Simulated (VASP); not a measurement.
Mg2WAu:

```xyz
4
Lattice="3.1221 0.0000 0.0000 -1.5611 2.7038 0.0000 0.0000 0.0000 9.4593" Properties=species:S:1:pos:R:3 pbc="T T T"
Mg    0.0000    1.8026    2.3648
Mg    0.0000    1.8026    7.0945
W     0.0000    0.0000    4.7297
Au    0.0000    0.0000    0.0000
```

The cell was generated, and may not be a known phase.

- Program: VASP 6.6.1
- Task: relaxation of cell and atoms
- Functional: PBE
- Potentials or basis: VASP PAW PBE potentials, release 64 (Mg, W_sv, Au)
- Cutoff: 600 eV
- k mesh: 6 × 6 × 2
- Occupations: gaussian, width 0.1 eV
- Spin: no spin polarisation

At the start: pressure -10.5 GPa; volume 19.96 Å³/atom.

How do energy, volume and symmetry change on relaxing?

Over 9 steps the energy falls by 106.8 meV/atom and the volume is 17.65 Å³/atom (-11.6 %); space group P-6m2 (No. 187, to 0.1 Å) before and after.

Step by step:
```tsv
step	energy change (eV)	largest force (eV/Å)	pressure (GPa)	volume (Å³)
1	0.0000	0.3039	-10.47	79.85
2	-0.2614	0.4503	10.34	65.66
3	-0.3998	0.4054	0.65	70.30
4	-0.4213	0.2079	0.25	70.55
5	-0.4218	0.1791	0.21	70.58
6	-0.4255	0.1005	-0.31	70.84
7	-0.4262	0.0489	-0.64	71.02
8	-0.4270	0.0172	0.33	70.40
9	-0.4273	0.0059	0.00	70.61
```

Final structure:
```
CELL_PARAMETERS angstrom
2.95336 0.00000 0.00000
-1.47668 2.55769 0.00000
0.00000 0.00000 9.34779
ATOMIC_POSITIONS crystal
Mg 0.33333 0.66667 0.24414
Mg 0.33333 0.66667 0.75586
W 0.00000 0.00000 0.50000
Au 0.00000 0.00000 0.00000
```

Caveat: the k points lie up to 0.41 Å⁻¹ apart in the final cell, too coarse for converged energies and pressures of a metal.

Timing: the PBE cell relaxation behind this (4 atoms in its input) took 5.7 min on one MPI rank of Intel Xeon 8481C. Launch command: `mpirun -np 1 vasp_std > vasp.out`. The host was shared with other jobs, which can slow a run.
